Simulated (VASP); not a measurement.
Set up this calculation in VASP 6.6.1, as the native input.

| Property | Result |
| --- | --- |
| Task | single point |
| Functional | PBE |
| Potentials or basis | VASP PAW PBE potentials, release 64 (Ce, O) |
| Cutoff | 520 eV |
| k mesh | 11 × 11 × 11 |
| Occupations | fermi-dirac, width 0.0612256 eV |
| Spin | no spin polarisation |
| Dipole correction | no |
| Further INCAR settings | ALGO = Normal; EDIFF = 1e-06; NBANDS = 22 |

The structure of Ce2O (antifluorite type) lies in POSCAR:

```
Ce2O
1.0
    0.0000000000      3.0383495340      3.0383495340
    3.0383495340      0.0000000000      3.0383495340
    3.0383495340      3.0383495340      0.0000000000
Ce O
2 1
Direct
    0.2500000000      0.2500000000      0.2500000000
    0.7500000000      0.7500000000      0.7500000000
    0.0000000000      0.0000000000      0.0000000000
```

These files were run (other wordings do the same):

INCAR

```
ALGO = Normal
EDIFF = 1E-6
ENCUT = 520
GGA = PE
ISIF = 2
ISMEAR = -1
LASPH = T
LCHARG = F
LREAL = F
LWAVE = F
NBANDS = 22
NELM = 80
PREC = Accurate
SIGMA = 0.06122561905347299
```

KPOINTS

```
k-points
0
Gamma
  11 11 11
```

Potentials or basis: VASP PAW PBE potentials, release 64 (Ce, O).

Command:

```console
$ cat potpaw_PBE.64/Ce/POTCAR potpaw_PBE.64/O/POTCAR > POTCAR
$ mpirun -np 1 vasp_std > vasp.out
```

It gave:

```json
{"Pressure": "-0.3 GPa", "Band gap on the k mesh": "zero (bands 15 and 16 overlap by 0.08 eV)"}
```

Caveat: spin-orbit coupling is left out, which moves the levels of the heavy elements; the run has no spin polarisation; semilocal functionals describe open f shells poorly, which spoils levels, moments and volumes.

It took 84 s on 1 thread of AMD EPYC 7R43 64-Core Processor (Zen 3), on a shared host, peak memory 0.19 GiB.
